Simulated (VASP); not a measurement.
YRh, 2 atoms in the cell. The structure is cubic, space group Pm-3m (No. 221). The conventional cell has a = 3.416 Å, b = 3.416 Å, c = 3.416 Å, α = 90.00°, β = 90.00°, γ = 90.00°. Y (site symmetry m-3m) has 8 Rh at 2.96 Å and 6 Y at 3.42 Å within 3.9 Å. Rh (site symmetry m-3m) has 8 Y at 2.96 Å and 6 Rh at 3.42 Å within 3.9 Å. 

```yaml
Program: VASP 6.6.1
Task: single point
Functional: r2SCAN
Potentials_or_basis: VASP PAW PBE potentials, release 64 (Y_sv, Rh_pv)
Cutoff: 520 eV
k_mesh: 10 × 10 × 10
Occupations: fermi-dirac, width 0.1 eV
Spin: no spin polarisation
Dipole_correction: no
Further_INCAR_settings: ALGO = Normal; EDIFF = 1e-07; NBANDS = 20
```

Potentials or basis: VASP PAW PBE potentials, release 64 (Y_sv, Rh_pv).

The run is started by

```console
$ cat potpaw_PBE.64/Y_sv/POTCAR potpaw_PBE.64/Rh_pv/POTCAR > POTCAR
$ cp INCAR.step1 INCAR
$ mpirun -np 1 vasp_std > vasp.out
$ cp INCAR.step2 INCAR
$ mpirun -np 1 vasp_std > vasp.out
```

Hardware: 1 thread of Intel Xeon 8481C (shared host).

Estimate the wall time of this run.

It took 2.1 min on 1 thread of Intel Xeon 8481C, on a shared host, peak memory 0.22 GiB. Counts: k points 56.
